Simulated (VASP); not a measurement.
# Sc (Im-3m) in VASP: notebook

The runs below take Sc through single point, relaxation of cell and atoms, with PBEsol.

Everything below comes from runs of VASP 6.6.1. Logs are shortened: lines on timing, memory, paths and dates and some standing lists are left out, and cuts for length are marked.

### Step 1. The cell of the first run

Symmetry: Im-3m, No. 229, cubic system. Conventional cell: a = 3.628 Å, b = 3.628 Å, c = 3.628 Å, α = 90.00°, β = 90.00°, γ = 90.00°. Within 4.1 Å of Sc (site symmetry m-3m) lie 14 Sc at 3.14 to 3.63 Å.

### Step 2. Single point, PBEsol

Contents of INCAR:

```
SYSTEM = Sc
PREC     = Accurate       ! precision mode
ENCUT    = 520            ! plane-wave cutoff, eV
EDIFF    = 1E-6           ! SCF threshold, eV
ISMEAR   = 0              ! smearing method
SIGMA    = 0.1            ! smearing width, eV
LREAL    = .False.        ! projectors in reciprocal space
LASPH    = .True.         ! aspherical terms in the spheres
NELM     = 80             ! most SCF steps
ALGO     = Normal         ! electronic algorithm
ISIF     = 2              ! what is computed and relaxed
LWAVE    = .False.        ! write WAVECAR
LCHARG   = .False.        ! write CHGCAR
GGA      = PS             ! functional
NBANDS   = 12             ! bands
```

Contents of KPOINTS:

```
regular mesh
0
Gamma
  16 16 16
  0 0 0
```

Contents of POSCAR:

```
Sc
1.0
   -1.8142298728      1.8142298728      1.8142298728
    1.8142298728     -1.8142298728      1.8142298728
    1.8142298728      1.8142298728     -1.8142298728
Sc
1
Direct
    0.0000000000      0.0000000000      0.0000000000
```

Potentials or basis: VASP PAW PBE potentials, release 64 (Sc_sv).

On the command line:

```sh
$ cat potpaw_PBE.64/Sc_sv/POTCAR > POTCAR
$ mpirun -np 1 vasp_std > vasp.out
```

OUTCAR:

```text
SYSTEM = Sc
   PREC = Accurate
   ENCUT = 520
   EDIFF = 1E-6
   ISMEAR = 0
   LREAL = .False.
   LASPH = .True.
   NELM = 80
   ISIF = 2
   GGA = PS

 ion  position               nearest neighbor table
   1  0.000  0.000  0.000-

  LATTYP: Found a body centered cubic cell.
 ALAT       =     3.6284597456

  Lattice vectors:

 A1 = (  -1.8142298728,   1.8142298728,   1.8142298728)
 A2 = (   1.8142298728,  -1.8142298728,   1.8142298728)
 A3 = (   1.8142298728,   1.8142298728,  -1.8142298728)

Analysis of symmetry for initial positions (statically):
=====================================================================
 Subroutine PRICEL returns:
 Original cell was already a primitive cell.

 Routine SETGRP: Setting up the symmetry group for a
 body centered cubic supercell.

 Subroutine GETGRP returns: Found 48 space group operations
 (whereof 48 operations were pure point group operations)
 out of a pool of 48 trial point group operations.

The static configuration has the point symmetry O_h .

Analysis of symmetry for dynamics (positions and initial velocities):
=====================================================================
 Subroutine PRICEL returns:
 Original cell was already a primitive cell.

 Routine SETGRP: Setting up the symmetry group for a
 body centered cubic supercell.

 Subroutine GETGRP returns: Found 48 space group operations
 (whereof 48 operations were pure point group operations)
 out of a pool of 48 trial point group operations.

The dynamic configuration has the point symmetry O_h .

 Subroutine INISYM returns: Found 48 space group operations
 (whereof 48 operations are pure point group operations),
 and found     1 'primitive' translations

----------------------------------------------------------------------------------------

                                     Primitive cell

  volume of cell :      23.8856

  direct lattice vectors                    reciprocal lattice vectors
    -1.814229873  1.814229873  1.814229873     0.000000000  0.275599034  0.275599034
     1.814229873 -1.814229873  1.814229873     0.275599034  0.000000000  0.275599034
     1.814229873  1.814229873 -1.814229873     0.275599034  0.275599034  0.000000000

  length of vectors
     3.142338316  3.142338316  3.142338316     0.389755891  0.389755891  0.389755891

  position of ions in fractional coordinates (direct lattice)
     0.000000000  0.000000000  0.000000000

  ion indices of the primitive-cell ions
   primitive index   ion index
                 1           1

----------------------------------------------------------------------------------------

 KPOINTS: regular mesh

Automatic generation of k-mesh.
 Grid dimensions read from file:
 generate k-points for:   16   16   16

 Generating k-lattice:

  Cartesian coordinates                     Fractional coordinates (reciprocal lattice)
     0.000000000  0.017224940  0.017224940     0.062500000  0.000000000  0.000000000
     0.017224940  0.000000000  0.017224940     0.000000000  0.062500000  0.000000000
     0.017224940  0.017224940  0.000000000     0.000000000  0.000000000  0.062500000

  Length of vectors
     0.024359743  0.024359743  0.024359743

  Shift w.r.t. Gamma in fractional coordinates (k-lattice)
     0.000000000  0.000000000  0.000000000

 Subroutine IBZKPT returns following result:
 ===========================================

 Found    145 irreducible k-points:

 Following reciprocal coordinates:
            Coordinates               Weight
  0.000000  0.000000  0.000000      1.000000
  0.062500  0.000000  0.000000     12.000000
  0.125000  0.000000  0.000000     12.000000
  0.187500  0.000000  0.000000     12.000000
  0.250000  0.000000  0.000000     12.000000
  0.312500  0.000000  0.000000     12.000000
[... 16 lines left out ...]
  0.187500  0.187500  0.000000     24.000000
  0.250000  0.187500  0.000000     48.000000
 [... further k-points ...]
   k-points           NKPTS =    145   k-points in BZ     NKDIM =    145   number of bands    NBANDS=     12
   number of dos      NEDOS =    301   number of ions     NIONS =      1
   total plane-waves  NPLWV =  13824
   dimension x,y,z NGX =    24 NGY =   24 NGZ =   24
   dimension x,y,z NGXF=    48 NGYF=   48 NGZF=   48
   ions per type =               1
   NGX,Y,Z   is equivalent  to a cutoff of  12.70, 12.70, 12.70 a.u.
   NGXF,Y,Z  is equivalent  to a cutoff of  25.39, 25.39, 25.39 a.u.
 SYSTEM =  Sc
   PREC   = accura    normal or accurate (medium, high low for compatibility)
   ISTART =      0    job   : 0-new  1-cont  2-samecut
   ICHARG =      2    charge: 1-file 2-atom 10-const
   ISPIN  =      1    spin polarized calculation?
   LNONCOLLINEAR =      F non collinear calculations
   LSORBIT =      F    spin-orbit coupling
   LASPH  =      T    aspherical Exc in radial PAW
   ENCUT  =  520.0 eV  38.22 Ry    6.18 a.u.   5.84  5.84  5.84*2*pi/ulx,y,z
   NELM   =     80;   NELMIN=  2; NELMDL= -5     # of ELM steps
   EDIFF  = 0.1E-05   stopping-criterion for ELM
   LREAL  =      F    real-space projection
   EDIFFG = 0.1E-04   stopping-criterion for IOM
   NSW    =      0    number of steps for IOM
   IBRION =     -1    ionic relax: 0-MD 1-quasi-New 2-CG
   NFREE  =      0    steps in history (QN), initial steepest desc. (CG)
   ISIF   =      2    stress and relaxation
   ISYM   =      2    0-nonsym 1-usesym 2-fastsym
   POTIM  = 0.5000    time-step for ionic-motion
   TEBEG  =    0.0;   TEEND  =   0.0 temperature during run
   PSTRESS=    0.0 pullay stress
   NELECT =      11.0000    total number of electrons
   NUPDOWN=      -1.0000    fix difference up-down
   EMIN   =  10.00;   EMAX   =-10.00  energy-range for DOS
   EFERMI =   0.00;   METHOD = LEGACY
   ISMEAR =     0;   SIGMA  =   0.10  broadening in eV -4-tet -1-fermi 0-gaus
   EFERMI_NEDOS =   21; number of points for ismear=-14 and -15
   IALGO  =     38    algorithm
   IMIX   =      4    mixing-type and parameters
     AMIX     =   0.40;   BMIX     =  1.00
     AMIX_MAG =   1.60;   BMIX_MAG =  1.00
  volume/ion in A,a.u.               =      23.89       161.19
  Fermi-wavevector in a.u.,A,eV,Ry     =   1.264232  2.389052 21.745951  1.598282
  Thomas-Fermi vector in A             =   2.397548
   LORBIT       =      0    0 simple, 1 ext, 2 COOP (PROOUT), +10 PAW based schemes
   GGA     = PS    functional components
   LHFCALC =     F    Hartree Fock is set to
   AEXX    =    0.0000 exact exchange contribution
   IVDW    =     0    specifies the selected vdW correction
   LEPSILON=     F    determine dielectric tensor
   LRPA    =     F    only Hartree local field effects (RPA)
 non-spin polarized calculation
 Gauss-broadening in eV      SIGMA  =   0.10
  energy-cutoff  :      520.00
  volume of cell :       23.89
 maximum number of plane-waves:       682
   NGX = 11   NGY = 11   NGZ = 11

 number of electron      11.0000004 magnetization

 Free energy of the ion-electron system (eV)
  ---------------------------------------------------
  ext. energy  EPLUGINS =         0.00000000
  ---------------------------------------------------
  free energy    TOTEN  =        -6.49985974 eV

  energy without entropy =       -6.48649131  energy(sigma->0) =       -6.49317553

 E-fermi :   3.8765     XC(G=0): -10.1233

 val. band max:        3.8664609948   @ k =   0.3750   0.1250   0.1250
 cond. band min:       3.8817130707   @ k =   0.3750   0.1875   0.0625
 fundamental gap:      0.0152520759
 Fermi energy:         3.8765368559

 k-point     1 :       0.0000    0.0000    0.0000
  band No.  band energies     occupation
      1     -45.4199      2.00000
      2     -23.8945      2.00000
      3     -23.8945      2.00000
      4     -23.8945      2.00000
      5      -1.4322      2.00000
      6       5.3533      0.00000
      7       5.3533      0.00000
      8       5.3533      0.00000
      9       6.8478      0.00000
     10       6.8478      0.00000
     11      18.1977      0.00000
     12      18.1977      0.00000

 k-point     2 :       0.0625    0.0000    0.0000
  band No.  band energies     occupation
      1     -45.4171      2.00000
      2     -23.9121      2.00000
      3     -23.9000      2.00000
      4     -23.8946      2.00000
      5      -1.3241      2.00000
      6       5.2983      0.00000
      7       5.3333      0.00000
      8       5.4343      0.00000
      9       6.7821      0.00000
     10       6.8506      0.00000
     11      18.0435      0.00000
     12      18.1889      0.00000

 k-point     3 :       0.1250    0.0000    0.0000
  band No.  band energies     occupation
      1     -45.4091      2.00000
      2     -23.9620      2.00000
      3     -23.9156      2.00000
      4     -23.8948      2.00000
      5      -1.0074      2.00000
      6       5.1464      0.00000
      7       5.2439      0.00000
      8       5.6723      0.00000
      9       6.6464      0.00000
     10       6.8624      0.00000
     11      17.5019      0.00000
     12      18.0311      0.00000
[... 286 lines left out ...]
 k-point    23 :       0.1875    0.1875    0.0000
  band No.  band energies     occupation
      1     -45.3654      2.00000
      2     -24.1970      2.00000
      3     -23.9992      2.00000
      4     -23.9259      2.00000
      5       1.0544      2.00000
      6       4.2466      0.00000
      7       4.4974      0.00000
      8       6.4784      0.00000
      9       7.1314      0.00000
     10       7.3657      0.00000
     11      14.4467      0.00000
     12      14.6722      0.00000

 k-point    24 :       0.2500    0.1875    0.0000
  band No.  band energies     occupation
      1     -45.3542      2.00000
      2     -24.2420      2.00000
      3     -24.0360      2.00000
      4     -23.9316      2.00000
      5       1.7294      2.00000
      6       3.9910      0.10563
      7       4.3504      0.00000
      8       6.5793      0.00000
      9       7.1724      0.00000
     10       7.9594      0.00000
     11      13.0829      0.00000
     12      14.0212      0.00000

 [... further k-points ...]
[... 5 lines left out ...]
  --------------------------------------------------------------------------------------
  -------------------------------------------------------------------------------------
  Total       -0.0042567     -0.0042567     -0.0042567      0.0000000     -0.0000000      0.0000000
  in kB       -0.2855246     -0.2855246     -0.2855246      0.0000000     -0.0000000      0.0000000
  external PRESSURE =      -0.2855246 kB  Pullay stress =       0.0000000 kB

 VOLUME and BASIS-vectors are now :
 -----------------------------------------------------------------------------
  energy-cutoff  :      520.00
  volume of cell :       23.89
      direct lattice vectors                 reciprocal lattice vectors
    -1.814229873  1.814229873  1.814229873     0.000000000  0.275599034  0.275599034
     1.814229873 -1.814229873  1.814229873     0.275599034  0.000000000  0.275599034
     1.814229873  1.814229873 -1.814229873     0.275599034  0.275599034  0.000000000

 POSITION                                       TOTAL-FORCE (eV/Angst)
 -----------------------------------------------------------------------------------
      0.00000      0.00000      0.00000         0.000000      0.000000      0.000000
 -----------------------------------------------------------------------------------
    total drift:                               -0.000000      0.000000      0.000000

  FREE ENERGIE OF THE ION-ELECTRON SYSTEM (eV)
  ---------------------------------------------------
  free  energy   TOTEN  =        -6.4998597408 eV

  energy  without entropy=       -6.4864913147  energy(sigma->0) =       -6.49317553
```

Run time: 9.8 s. Hardware: 1 thread of Intel Xeon 6975P-C (Granite Rapids), shared host; peak memory 0.16 GiB.

What came out:

| Property | Result |
| --- | --- |
| Free energy | -6.4999 eV |
| Pressure | 0.0 GPa |

Caveat: the PAW data sets were made with another functional, which shifts forces and pressure a little.

### Step 3. Relaxation of cell and atoms, PBEsol

This run uses another cell than the first one, of 23.75 Å³/atom, 0.994 times its volume.

Contents of INCAR:

```
SYSTEM = Sc
ALGO     = Normal         ! electronic algorithm
EDIFF    = 1E-7           ! SCF threshold, eV
EDIFFG   = -0.01          ! ionic threshold
ENCUT    = 600            ! plane-wave cutoff, eV
GGA      = PS             ! functional
IBRION   = 2              ! ionic algorithm
ISIF     = 3              ! what is computed and relaxed
ISMEAR   = 0              ! smearing method
LASPH    = .TRUE.         ! aspherical terms in the spheres
LCHARG   = .FALSE.        ! write CHGCAR
LREAL    = .FALSE.        ! projectors in reciprocal space
LWAVE    = .FALSE.        ! write WAVECAR
NELM     = 100            ! most SCF steps
NSW      = 80             ! ionic steps
PREC     = Accurate       ! precision mode
SIGMA    = 0.1            ! smearing width, eV
```

Contents of KPOINTS:

```
k-points
0
G
  16 16 16
  0 0 0
```

Contents of POSCAR:

```
Sc
1.0
   -1.8108305100      1.8108305100      1.8108305100
    1.8108305100     -1.8108305100      1.8108305100
    1.8108305100      1.8108305100     -1.8108305100
Sc
1
Direct
    0.0000000000      0.0000000000      0.0000000000
```

Potentials or basis: VASP PAW PBE potentials, release 64 (Sc_sv).

On the command line:

```sh
$ cat potpaw_PBE.64/Sc_sv/POTCAR > POTCAR
$ mpirun -np 1 vasp_std > vasp.out
```

OUTCAR:

```text
SYSTEM = Sc
   EDIFF = 1E-7
   EDIFFG = -0.01
   ENCUT = 600
   GGA = PS
   IBRION = 2
   ISIF = 3
   ISMEAR = 0
   LASPH = .TRUE.
   LREAL = .FALSE.
   NELM = 100
   NSW = 80
   PREC = Accurate

 ion  position               nearest neighbor table
   1  0.000  0.000  0.000-

  LATTYP: Found a body centered cubic cell.
 ALAT       =     3.6216610200

  Lattice vectors:

 A1 = (  -1.8108305100,   1.8108305100,   1.8108305100)
 A2 = (   1.8108305100,  -1.8108305100,   1.8108305100)
 A3 = (   1.8108305100,   1.8108305100,  -1.8108305100)

Analysis of symmetry for initial positions (statically):
=====================================================================
 Subroutine PRICEL returns:
 Original cell was already a primitive cell.

 Routine SETGRP: Setting up the symmetry group for a
 body centered cubic supercell.

 Subroutine GETGRP returns: Found 48 space group operations
 (whereof 48 operations were pure point group operations)
 out of a pool of 48 trial point group operations.

The static configuration has the point symmetry O_h .

Analysis of symmetry for dynamics (positions and initial velocities):
[... 167 lines left out ...]
  Total        0.0508800      0.0508800      0.0508800     -0.0000000     -0.0000000      0.0000000
  in kB        3.4321351      3.4321351      3.4321351     -0.0000000     -0.0000000      0.0000000
  external PRESSURE =       3.4321351 kB  Pullay stress =       0.0000000 kB
[... 57 lines left out ...]
--------------------------------------- Ionic step        3  -------------------------------------------

 number of electron      10.9999998 magnetization

 Free energy of the ion-electron system (eV)
  ---------------------------------------------------
  ext. energy  EPLUGINS =         0.00000000
  ---------------------------------------------------
  free energy    TOTEN  =        -6.50029891 eV

  energy without entropy =       -6.48692652  energy(sigma->0) =       -6.49361272

 E-fermi :   3.8734     XC(G=0): -10.1213

 val. band max:        3.8634664499   @ k =   0.3750   0.1250   0.1250
 cond. band min:       3.8787001254   @ k =   0.3750   0.1875   0.0625
 fundamental gap:      0.0152336755
 Fermi energy:         3.8733588762

 k-point     1 :       0.0000    0.0000    0.0000
  band No.  band energies     occupation
      1     -45.4241      2.00000
      2     -23.8995      2.00000
      3     -23.8995      2.00000
      4     -23.8995      2.00000
      5      -1.4343      2.00000
      6       5.3495      0.00000
      7       5.3495      0.00000
      8       5.3495      0.00000
      9       6.8431      0.00000
[... 265 lines left out ...]
 k-point    24 :       0.2500    0.1875   -0.0000
  band No.  band energies     occupation
      1     -45.3586      2.00000
      2     -24.2464      2.00000
      3     -24.0408      2.00000
      4     -23.9365      2.00000
      5       1.7264      2.00000
      6       3.9879      0.10529
      7       4.3471      0.00000
      8       6.5748      0.00000
      9       7.1674      0.00000

 [... further k-points ...]
[... 5 lines left out ...]
  --------------------------------------------------------------------------------------
  -------------------------------------------------------------------------------------
  Total       -0.0002010     -0.0002010     -0.0002010     -0.0000000     -0.0000000     -0.0000000
  in kB       -0.0134758     -0.0134758     -0.0134758     -0.0000000     -0.0000000     -0.0000000
  external PRESSURE =      -0.0134758 kB  Pullay stress =       0.0000000 kB
[... 16 lines left out ...]
  FREE ENERGIE OF THE ION-ELECTRON SYSTEM (eV)
  ---------------------------------------------------
  free  energy   TOTEN  =        -6.5002989110 eV

  energy  without entropy=       -6.4869265193  energy(sigma->0) =       -6.49361272

 reached required accuracy - stopping structural energy minimisation
```

OSZICAR:

```text
N       E                     dE             d eps       ncg     rms          rms(c)
DAV:   1     0.804013987963E+02    0.80401E+02   -0.57529E+03  2618   0.134E+03
DAV:   2    -0.547810280719E+01   -0.85880E+02   -0.85242E+02  2632   0.351E+02
DAV:   3    -0.728462642424E+01   -0.18065E+01   -0.17602E+01  3994   0.651E+01
DAV:   4    -0.731136474396E+01   -0.26738E-01   -0.26047E-01  3978   0.572E+00
[... 19 lines left out ...]
DAV:   1    -0.650047332498E+01   -0.18076E-03   -0.50195E-03  3296   0.124E+00    0.897E-02
DAV:   2    -0.650030752610E+01    0.16580E-03   -0.54328E-04  3813   0.357E-01    0.235E-02
DAV:   3    -0.650029896101E+01    0.85651E-05   -0.37553E-05  3917   0.941E-02    0.100E-02
DAV:   4    -0.650029892480E+01    0.36210E-07   -0.15682E-06  2837   0.156E-02    0.588E-04
DAV:   5    -0.650029891105E+01    0.13754E-07   -0.28211E-08  1414   0.346E-03
   3 F= -.65002989E+01 E0= -.64936127E+01  d E =-.155914E-03
```

Wall time 39 s (1 thread of Intel Xeon 6975P-C (Granite Rapids), shared host); peak memory 0.19 GiB.

What came out:

- Free energy: -6.5003 eV
- Relaxed volume: 23.90 Å³/atom
- Relaxed cell: a = 3.143 Å, b = 3.143 Å, c = 3.143 Å, α = 109.47°, β = 109.47°, γ = 109.47°
- Space group after relaxing (to 0.05 Å): Im-3m (No. 229)
- Energy gained by relaxing: 0.2 meV/atom
- Ionic steps: 3
- Pressure after relaxing: 0.0 GPa

The path:
```
step  energy change (eV)  largest force (eV/Å)  pressure (GPa)  volume (Å³)
   1              0.0000                0.0000            0.34        23.75
   2             -0.0001                0.0000           -0.07        23.93
   3             -0.0002                0.0000            0.00        23.90
```

Final structure:
```
Sc
1.0
    -1.81453    1.81453    1.81453
     1.81453   -1.81453    1.81453
     1.81453    1.81453   -1.81453
Sc
1
Direct
  0.00000 0.00000 0.00000
```

Caveat: the PAW data sets were made with another functional, which shifts forces and pressure a little. Zero-point motion and thermal expansion aren't in these numbers.
